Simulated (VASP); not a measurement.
A run of VASP 6.6.1:

INCAR

```
SYSTEM = ThTe2
PREC = Accurate ; ENCUT = 520
EDIFF = 1E-6 ; ISMEAR = 0
SIGMA = 0.05 ; LREAL = .False.
LASPH = .True. ; NELM = 80
ALGO = Normal ; ISIF = 2
LWAVE = .False. ; LCHARG = .False.
GGA = PS ; NBANDS = 19
```

The input KPOINTS:

```
regular mesh
0
Gamma
  4 4 4
  0 0 0
```

POSCAR

```
ThTe2
1.0
    0.0000000000      4.0458432584      4.0458432584
    4.0458432584      0.0000000000      4.0458432584
    4.0458432584      4.0458432584      0.0000000000
Th Te
1 2
Direct
    0.0000000000      0.0000000000      0.0000000000
    0.2500000000      0.2500000000      0.2500000000
    0.7500000000      0.7500000000      0.7500000000
```

Potentials or basis: VASP PAW PBE potentials, release 64 (Th, Te).

Launch:

```bash
$ cat potpaw_PBE.64/Th/POTCAR potpaw_PBE.64/Te/POTCAR > POTCAR
$ mpirun -np 1 vasp_std > vasp.out
```

Hardware: 1 thread of Intel(R) Xeon(R) Platinum 8559C (Emerald Rapids), with other jobs on the host.

Q: Estimate the wall time of this run.

A: Run time: 42 s on 1 thread of Intel(R) Xeon(R) Platinum 8559C (Emerald Rapids), with other jobs on the host, peak memory 0.32 GiB. Counts: scf iterations 16, k points 8.
